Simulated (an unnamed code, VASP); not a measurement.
Two plane-wave programs on Tl

Contents of INCAR:

```
PREC = Accurate ; ENCUT = 520
EDIFF = 1E-6 ; ISMEAR = -1
SIGMA = 0.1 ; LREAL = False
LASPH = True ; NELM = 100
ALGO = Normal ; ISIF = 2
LWAVE = False ; LCHARG = False
GGA = CA ; NBANDS = 12
```

KPOINTS

```
regular mesh
0
Gamma
  13 13 13
```

The input POSCAR:

```
Tl
1.0
    0.0000000000      2.3524626148      2.3524626148
    2.3524626148      0.0000000000      2.3524626148
    2.3524626148      2.3524626148      0.0000000000
Tl
1
Direct
    0.0000000000      0.0000000000      0.0000000000
```

Input for the unnamed code:

```yaml
crystal:
  lattice:
    - [0.0, 2.3524626148, 2.3524626148]
    - [2.3524626148, 0.0, 2.3524626148]
    - [2.3524626148, 2.3524626148, 0.0]
  atoms:
    - { symbol: Tl, position: [0.0, 0.0, 0.0] }
hamiltonian:
  xc: lda
  pseudopotentials:
    kind: paw
    paw:
      Tl: "pseudopotentials/Tl.paw"
basis:
  ecutwfc: 420
  fft_grid_basis: typed
kpoints:
  mp_grid: { grid: [13, 13, 13], shift: [0, 0, 0] }
magnetization:
  spin_polarized: false
scf:
  occupations: { method: fermi_dirac, width: 0.1 }
  lower_state_search: "off"
output:
  stress: true
  write_density: true
  write_potential: true
  elf: true
  volumetric_format: npy
```

Alike in both runs: task single point; functional LDA; k mesh 13 × 13 × 13; occupations fermi-dirac, width 0.1 eV; no spin polarisation.

```csv
,VASP,unnamed code
version,VASP 6.6.1,unnamed code
potentials or method,"VASP PAW LDA potentials, release 64 (Tl_d), cutoff 520 eV","plane waves (420 eV) with PAW, scalar-relativistic"
valence electrons in the cell,13,13
```

```csv
,VASP,unnamed code,unnamed code less VASP
pressure (GPa),2.1,1.9,-0.11
```

LDA's correlation is that of Perdew and Zunger in VASP and of Perdew and Wang (1992) in the unnamed code.

Neither program's run includes spin-orbit coupling.

Cost of the runs:

|  | unnamed code | VASP |
| --- | --- | --- |
| wall time | 1.1 s | not given |
| run on | 2 threads | 1 core |
| processor | Arm Neoverse V1 | AMD EPYC 7R13 (Zen 3) |
| launch command | `dft run input.yaml --threads 2 --pin off --max-ram 5120MiB --backend cpu --events-out ev --progress --plain --runs-dir out` | `mpirun -np 1 vasp_std > vasp.out` |

Each time is that of a single run on a host shared with other jobs, which can slow it. A run may also have computed things that aren't shown. The unnamed code was a development build.
